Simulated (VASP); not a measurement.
# LiAl3O (P-3m1) in VASP: a series of runs, part 2 of 2

VASP 6.6.1. Earlier steps stand in the parts before.

### 3 Single point, PBE

This run uses another cell than the first one, of 13.31 Å³/atom.

The input, INCAR:

```
PREC = Accurate ; ENCUT = 520
EDIFF = 1E-6 ; ISMEAR = 0
SIGMA = 0.1 ; LREAL = False
LASPH = True ; NELM = 80
ALGO = Normal ; ISIF = 2
LWAVE = False ; LCHARG = True
GGA = PE ; LELF = True
LVHAR = True ; NBANDS = 29
```

The input, KPOINTS:

```
regular mesh
0
Gamma
  12 12 2
```

The input, POSCAR:

```
LiAl3O
1.0
    2.8503467245      0.0000000000      0.0000000000
   -1.4251733622      2.4684726730      0.0000000000
    0.0000000000      0.0000000000     18.9127249599
Li Al O
2 6 2
Direct
    0.6666666667      0.3333333333      0.1263458895
    0.3333333333      0.6666666667      0.8736541105
    0.0000000000      0.0000000000      0.0000000000
    0.0000000000      0.0000000000      0.7469655891
    0.6666666667      0.3333333333      0.6245991889
    0.0000000000      0.0000000000      0.2530344109
    0.3333333333      0.6666666667      0.3754008111
    0.0000000000      0.0000000000      0.5000000000
    0.3333333333      0.6666666667      0.0540822064
    0.6666666667      0.3333333333      0.9459177936
```

Potentials or basis: VASP PAW PBE potentials, release 64 (Li_sv, Al, O).

Launch:

```bash
$ cat potpaw_PBE.64/Li_sv/POTCAR potpaw_PBE.64/Al/POTCAR potpaw_PBE.64/O/POTCAR > POTCAR
$ mpirun -np 1 vasp_std > vasp.out
```

Run time: 1.9 min. Hardware: 1 thread of AMD EPYC 9R45 (Zen 5), shared host; peak memory 0.3 GiB.

It converged, with:

| Item | Value |
| --- | --- |
| Free energy | -46.8433 eV |
| Largest force | 0.006 eV/Å |
| Band gap on the k mesh | zero (bands 18 and 19 overlap by 2.50 eV) |

Forces in eV/Å, atoms in the order of the input:
```
Li   0.000  0.000  0.006
Li   0.000  0.000 -0.006
Al   0.000  0.000  0.000
Al   0.000  0.000  0.000
Al   0.000  0.000  0.000
Al   0.000  0.000  0.000
Al   0.000  0.000  0.000
Al   0.000  0.000  0.000
O    0.000  0.000  0.002
O    0.000  0.000 -0.002
```

Levels at points of the mesh, in eV from the Fermi level:
| k point | band 15 | band 16 | band 17 | band 18 | band 19 | band 20 |
| --- | --- | --- | --- | --- | --- | --- |
| (0.00, 0.00, 0.00) | -4.67 | -4.03 | -1.97 | 0.44 | 1.57 | 3.32 |
| (0.50, 0.00, 0.00) | -3.55 | -3.07 | -1.96 | -1.84 | -0.43 | -0.17 |
| (0.00, 0.00, 0.50) | -4.67 | -4.17 | -1.86 | 0.19 | 2.11 | 2.70 |
| (0.50, 0.00, 0.50) | -3.54 | -3.09 | -1.93 | -1.83 | -0.53 | -0.13 |

Caveat: the cutoff is under 1.25 times the usual one of these potentials, so pressure, stress and relaxed cells hold a basis-set (Pulay) error.

### 4 Single point, PBE

This run uses another cell than the first one, of 13.31 Å³/atom.

The input, INCAR:

```
  PREC = Accurate
  ENCUT = 520
  EDIFF = 1E-6
  ISMEAR = 0
  SIGMA = 0.2
  LREAL = F
  LASPH = T
  NELM = 100
  ALGO = Normal
  ISIF = 2
  LWAVE = F
  LCHARG = F
  GGA = PE
  NBANDS = 29
```

KPOINTS is that of step 3.

Changes to POSCAR since step 3:

```diff
@@ -15,3 +15,3 @@
     0.3333333333      0.6666666667      0.3754008111
-    0.0000000000      0.0000000000      0.5000000000
+    0.0000000000      1.0000000000      0.5000000000
     0.3333333333      0.6666666667      0.0540822064
```

Potentials or basis: VASP PAW PBE potentials, release 64 (Li_sv, Al, O).

Launch:

```bash
$ cat potpaw_PBE.64/Li_sv/POTCAR potpaw_PBE.64/Al/POTCAR potpaw_PBE.64/O/POTCAR > POTCAR
$ mpirun -np 1 vasp_std > vasp.out
```

OUTCAR:

```text
PREC = Accurate
   ENCUT = 520
   EDIFF = 1E-6
   ISMEAR = 0
   LREAL = F
   LASPH = T
   NELM = 100
   ISIF = 2
   GGA = PE

 ion  position               nearest neighbor table
   1  0.667  0.333  0.126-   9 2.14   9 2.14   9 2.14   3 2.90   3 2.90   3 2.90   6 2.91   6 2.91
                             6 2.91
   2  0.333  0.667  0.874-  10 2.14  10 2.14  10 2.14   3 2.90   3 2.90   3 2.90   4 2.91   4 2.91
                             4 2.91
   3  0.000  0.000  0.000-   9 1.94  10 1.94   9 1.94  10 1.94  10 1.94   9 1.94   1 2.90   2 2.90
                             2 2.90   1 2.90   2 2.90   1 2.90
   4  0.000  0.000  0.747-   5 2.84   5 2.84   5 2.84   2 2.91   2 2.91   2 2.91
   5  0.667  0.333  0.625-   4 2.84   4 2.84   4 2.84   8 2.87   8 2.87   8 2.87
   6  0.000  0.000  0.253-   7 2.84   7 2.84   7 2.84   1 2.91   1 2.91   1 2.91
   7  0.333  0.667  0.375-   6 2.84   6 2.84   6 2.84   8 2.87   8 2.87   8 2.87
   8  0.000  0.000  0.500-   5 2.87   7 2.87   7 2.87   5 2.87   5 2.87   7 2.87
   9  0.333  0.667  0.054-   3 1.94   3 1.94   3 1.94   1 2.14   1 2.14   1 2.14
  10  0.667  0.333  0.946-   3 1.94   3 1.94   3 1.94   2 2.14   2 2.14   2 2.14

  LATTYP: Found a hexagonal cell.
 ALAT       =     2.8503467245
 C/A-ratio  =     6.6352366178

  Lattice vectors:

 A1 = (   2.8503467245,   0.0000000000,   0.0000000000)
 A2 = (  -1.4251733622,   2.4684726730,   0.0000000000)
 A3 = (   0.0000000000,   0.0000000000,  18.9127249599)

Analysis of symmetry for initial positions (statically):
=====================================================================
 Subroutine PRICEL returns:
 Original cell was already a primitive cell.

 Routine SETGRP: Setting up the symmetry group for a
 hexagonal supercell.

 Subroutine GETGRP returns: Found 12 space group operations
 (whereof 12 operations were pure point group operations)
 out of a pool of 24 trial point group operations.

The static configuration has the point symmetry D_3d.

Analysis of symmetry for dynamics (positions and initial velocities):
[... 152 lines left out ...]
   GGA     = PE    functional components
   LHFCALC =     F    Hartree Fock is set to
   AEXX    =    0.0000 exact exchange contribution
   IVDW    =     0    specifies the selected vdW correction
   LEPSILON=     F    determine dielectric tensor
   LRPA    =     F    only Hartree local field effects (RPA)
 non-spin polarized calculation
 Gauss-broadening in eV      SIGMA  =   0.20
  energy-cutoff  :      520.00
  volume of cell :      133.07
 maximum number of plane-waves:      3621
 NGX is ok and might be reduce to    24
   NGX = 11   NGY = 11   NGZ = 71

 number of electron      36.0000003 magnetization

 Free energy of the ion-electron system (eV)
  ---------------------------------------------------
  ext. energy  EPLUGINS =         0.00000000
  ---------------------------------------------------
  free energy    TOTEN  =       -46.87020002 eV

  energy without entropy =      -46.80543224  energy(sigma->0) =      -46.83781613

 E-fermi :   7.3544     XC(G=0): -10.0761

 val. band max:        7.3506252817   @ k =   0.3333   0.3333   0.0000
 cond. band min:       7.3553229207   @ k =   0.3333  -0.0000   0.0000
 fundamental gap:      0.0046976390
 Fermi energy:         7.3544178452

 k-point     1 :       0.0000    0.0000    0.0000
  band No.  band energies     occupation
      1     -39.6186      2.00000
      2     -39.6185      2.00000
      3     -15.4777      2.00000
      4     -13.6288      2.00000
      5      -3.5142      2.00000
      6      -2.9187      2.00000
[... 757 lines left out ...]
     28      13.8488      0.00000
     29      14.2443      0.00000

 [... further k-points ...]
[... 5 lines left out ...]
  --------------------------------------------------------------------------------------
  -------------------------------------------------------------------------------------
  Total       -0.0047142     -0.0047142     -0.1918464     -0.0000000     -0.0000000      0.0000000
  in kB       -0.0567591     -0.0567591     -2.3098517     -0.0000000     -0.0000000      0.0000000
  external PRESSURE =      -0.8077899 kB  Pullay stress =       0.0000000 kB

 VOLUME and BASIS-vectors are now :
 -----------------------------------------------------------------------------
  energy-cutoff  :      520.00
  volume of cell :      133.07
      direct lattice vectors                 reciprocal lattice vectors
     2.850346725  0.000000000  0.000000000     0.350834511  0.202554400  0.000000000
    -1.425173362  2.468472673  0.000000000     0.000000000  0.405108799  0.000000000
     0.000000000  0.000000000 18.912724960     0.000000000  0.000000000  0.052874454

 POSITION                                       TOTAL-FORCE (eV/Angst)
 -----------------------------------------------------------------------------------
      1.42517      0.82282      2.38955         0.000000     -0.000000      0.012824
     -0.00000      1.64565     16.52318        -0.000000      0.000000     -0.012824
      0.00000      0.00000      0.00000        -0.000000      0.000000     -0.000000
      0.00000      0.00000     14.12715        -0.000000      0.000000      0.006844
      1.42517      0.82282     11.81287        -0.000000      0.000000     -0.014140
      0.00000      0.00000      4.78557        -0.000000      0.000000     -0.006844
     -0.00000      1.64565      7.09985        -0.000000      0.000000      0.014140
      0.00000      0.00000      9.45636        -0.000000      0.000000     -0.000000
     -0.00000      1.64565      1.02284        -0.000000      0.000000      0.001783
      1.42517      0.82282     17.88988         0.000000     -0.000000     -0.001783
 -----------------------------------------------------------------------------------
    total drift:                                0.000000      0.000000      0.000000

  FREE ENERGIE OF THE ION-ELECTRON SYSTEM (eV)
  ---------------------------------------------------
  free  energy   TOTEN  =       -46.8702000153 eV

  energy  without entropy=      -46.8054322422  energy(sigma->0) =      -46.83781613
```

stdout:

```text
POSCAR found type information on POSCAR LiAlO
 POSCAR found :  3 types and      10 ions
 scaLAPACK will be used
 LDA part: xc-table for (Slater+PW92), standard interpolation
 POSCAR, INCAR and KPOINTS ok, starting setup
 FFT: planning ... GRIDC
 FFT: planning ... GRID_SOFT
 FFT: planning ... GRID
 WAVECAR not read
 entering main loop
```

It took 1.9 min on 1 thread of AMD EPYC 9R45 (Zen 5), shared host; peak memory 0.3 GiB.

Results:

* Free energy: -46.8702 eV
* Largest force: 0.014 eV/Å
* Band gap on the k mesh: zero (bands 18 and 19 overlap by 2.50 eV)

Forces on the atoms (eV/Å):
```
Li   0.000  0.000  0.013
Li   0.000  0.000 -0.013
Al   0.000  0.000  0.000
Al   0.000  0.000  0.007
Al   0.000  0.000 -0.014
Al   0.000  0.000 -0.007
Al   0.000  0.000  0.014
Al   0.000  0.000  0.000
O    0.000  0.000  0.002
O    0.000  0.000 -0.002
```

Caveat: the cutoff is under 1.25 times the usual one of these potentials, so pressure, stress and relaxed cells hold a basis-set (Pulay) error.

### 5 Summary

| cell | smearing | gap on the mesh (eV) | largest force (eV/Å) |
| --- | --- | --- | --- |
| a = 2.768, b = 2.768, c = 18.248 Å, angles 90.0, 90.0, 120.0°, 10 atoms, atomic positions A | gaussian 0.1 eV | none | - |
| a = 2.850, b = 2.850, c = 18.913 Å, angles 90.0, 90.0, 120.0°, 10 atoms, atomic positions B | gaussian 0.1 eV | none | 0.01 |
| a = 2.850, b = 2.850, c = 18.913 Å, angles 90.0, 90.0, 120.0°, 10 atoms, atomic positions B | gaussian 0.2 eV | none | 0.01 |

Alike in all rows: task single point; level PBE; potentials or basis VASP PAW PBE potentials, release 64 (Li_sv, Al, O); no spin polarisation; k mesh 12 × 12 × 2; cutoff (eV) 520.

Caveats: the cutoff is under 1.25 times the usual one of these potentials, so pressure, stress and relaxed cells hold a basis-set (Pulay) error.

Total energies depend on the potentials used, so only differences within one code and one set of settings carry meaning.

The gap in the log of VASP goes by the Fermi energy; the results here count the filled bands.